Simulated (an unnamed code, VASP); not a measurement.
One calculation of Mg2CdO3, two programs

Contents of INCAR:

```
SYSTEM = Mg2CdO3
ALGO = Normal
EDIFF = 1E-7
EDIFFG = -0.08
ENCUT = 840
GGA = PE
GGA_COMPAT = .FALSE.
IBRION = 2
ISIF = 3
ISMEAR = 0
LASPH = .TRUE.
LCHARG = .FALSE.
LREAL = .FALSE.
LWAVE = .FALSE.
NELM = 120
NELMIN = 4
NSW = 36
PREC = Accurate
SIGMA = 0.15
```

KPOINTS

```
k-points
0
G
  4 4 2
  0 0 0
```

The input POSCAR:

```
Mg2CdO3
1.0
    3.2507379200      0.0000000000      0.0000000000
   -1.6253689600      2.8152216200      0.0000000000
    0.0000000000      0.0000000000      7.9658657500
Mg Cd O
2 1 3
Direct
    0.3333333300      0.6666666700      0.3333000000
    0.6666666700      0.3333333300      0.6667000000
    0.0000000000      0.0000000000      0.0000000000
    0.6666666700      0.3333333300      0.1667000000
    0.3333333300      0.6666666700      0.8333000000
    0.0000000000      0.0000000000      0.5000000000
```

Input for the unnamed code:

```yaml
crystal:
  lattice:
    - [3.25073792, 0.0, 0.0]
    - [-1.62536896, 2.81522162, 0.0]
    - [0.0, 0.0, 7.96586575]
  atoms:
    - { symbol: Mg, position: [0.33333333, 0.66666667, 0.3333] }
    - { symbol: Mg, position: [0.66666667, 0.33333333, 0.6667] }
    - { symbol: Cd, position: [0.0, 0.0, 0.0] }
    - { symbol: O, position: [0.66666667, 0.33333333, 0.1667] }
    - { symbol: O, position: [0.33333333, 0.66666667, 0.8333] }
    - { symbol: O, position: [0.0, 0.0, 0.5] }
basis:
  ecutwfc: 420
kpoints:
  mp_grid: { grid: [4, 4, 2] }
hamiltonian:
  xc: pbe
scf:
  occupations: { method: gaussian, width: 0.15 }
  lower_state_search: "off"
output:
  forces: true
  stress: true
  eigenvalues: true
relax:
  adjacent_minimum: "off"
  f_tol: 0.08
  max_steps: 16
  cell: { stress_tol: 0.8 }
```

Alike in both runs: task relaxation of cell and atoms; functional PBE; k mesh 4 × 4 × 2; occupations gaussian, width 0.15 eV; no spin polarisation.

|  | VASP | unnamed code |
| --- | --- | --- |
| version | VASP 6.6.1 | unnamed code |
| potentials or method | VASP PAW PBE potentials, release 64 (Mg_sv, Cd_sv_GW, O) | scalar-relativistic, plane waves, PAW |
| plane-wave cutoff (eV) | 840 | 420 |
| valence electrons in the cell | 58 | 58 |

```tsv
	VASP	unnamed code	unnamed code less VASP
gap on the k mesh at the Fermi level, each at its own relaxed structure (eV)	1.95	1.93	-0.012
relaxed volume (Å³/atom)	10.96	10.97	+0.012
relaxed length of the cell vector where the two differ most in proportion (Å)	7.759	7.778	+0.0187
```

The k mesh is coarse, so the values compare programs but aren't converged.

Cost of the runs:

- unnamed code: 7 s of wall time on 1 thread of an Arm Neoverse V2, started by `dft run input.yaml --threads 1 --pin off --max-ram 2560MiB --backend cpu --events-out ev --progress --plain --runs-dir out`.

Each run was timed once on a host shared with other jobs, which can slow it. The unnamed code's time covers its whole relaxation, of 5 steps. The unnamed code was a development build. These times show the scale of the cost.
